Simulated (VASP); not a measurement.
Input of a VASP 6.6.1 run:

File INCAR:

```
SYSTEM = B13N12
PREC = Accurate
ENCUT = 520
EDIFF = 1E-6
ISMEAR = -1
SIGMA = 0.05
LREAL = .FALSE.
LASPH = .TRUE.
NELM = 200
ALGO = Normal
ISIF = 2
LWAVE = .FALSE.
LCHARG = .TRUE.
ISPIN = 2
MAGMOM = 0 0.1 0 0 0 0.1 0 0 0.1 0 0.1 0 0.1 0 0.1 0 0.1 0 0.1 0 0 0 0 0.1 0.1
LORBIT = 11
GGA = PS
LELF = .TRUE.
LVHAR = .TRUE.
NBANDS = 72
ISYM = 0
GGA_COMPAT = .FALSE.
```

Contents of KPOINTS:

```
Automatic mesh
0
Gamma
  1 1 1
  0.25 0.25 0.25
```

Contents of POSCAR:

```
B13N12
1.0
    0.0000000000      3.6057950000      3.6057950000
    3.6057950000      0.0000000000      3.6057950000
    5.4086930000      5.4086930000      0.0000000000
B N
13 12
Direct
    0.9979340000      0.9803920000      0.0295760000
    0.9813970000      0.9870800000      0.6441330000
    0.4863940000      0.5147160000      0.3287360000
    0.9886560000      0.0205840000      0.3231700000
    0.4975490000      0.5009540000      0.9978510000
    0.4892240000      0.5075750000      0.6627210000
    0.9921180000      0.5091270000      0.9943250000
    0.4898210000      0.0062480000      0.3316720000
    0.9709580000      0.5638270000      0.6381490000
    0.4981470000      0.0062140000      0.9990260000
    0.9918050000      0.5022810000      0.3304620000
    0.5132750000      0.9840910000      0.6748650000
    0.0406910000      0.2175270000      0.6831460000
    0.1197960000      0.1403660000      0.0872310000
    0.1955490000      0.0495950000      0.8144670000
    0.6181130000      0.6329690000      0.4141860000
    0.1190860000      0.1324280000      0.4036220000
    0.6207280000      0.6338920000      0.0787430000
    0.6147420000      0.6333070000      0.7465060000
    0.1190090000      0.6149410000      0.0914430000
    0.6040240000      0.1386680000      0.4194750000
    0.1191720000      0.6324720000      0.7427650000
    0.6296110000      0.1282240000      0.0818490000
    0.1187930000      0.6606270000      0.3951070000
    0.6239390000      0.1320110000      0.7488520000
```

Potentials or basis: VASP PAW PBE potentials, release 64 (B, N).

Run with:

```sh
$ cat potpaw_PBE.64/B/POTCAR potpaw_PBE.64/N/POTCAR > POTCAR
$ mpirun -np 1 vasp_std > vasp.out
```

Q: Predict the largest force.

A: 0.124 eV/Å.

Q: What does it give for the net moment?

A: 1.00 μB per cell.

Forces on the atoms (eV/Å):
```
B    0.027  0.001 -0.015
B   -0.017 -0.005 -0.005
B    0.003  0.004  0.000
B    0.020 -0.008 -0.014
B   -0.002 -0.005  0.000
B    0.004  0.010 -0.002
B   -0.002 -0.002  0.014
B    0.002 -0.001  0.002
B    0.024  0.013  0.024
B    0.009 -0.002  0.004
B    0.014  0.010 -0.001
B   -0.016  0.001  0.046
B   -0.022 -0.119 -0.029
N   -0.014 -0.005  0.012
N    0.028  0.093  0.004
N   -0.002  0.003 -0.003
N    0.000  0.005  0.009
N   -0.007 -0.004 -0.007
N   -0.015  0.005 -0.019
N   -0.023 -0.006  0.004
N    0.004  0.006 -0.005
N   -0.007  0.004 -0.015
N   -0.005  0.001  0.007
N   -0.019  0.005 -0.013
N    0.014 -0.003  0.002
```

Caveat: the k points lie up to 1.51 Å⁻¹ apart, too coarse for converged energies, forces and pressures; the PAW data sets were made with another functional, which shifts forces and pressure a little.

The PBEsol single point behind this (25 atoms in its input) needed 74 s on one MPI rank of Intel Xeon 8481C. The host was shared with other jobs.
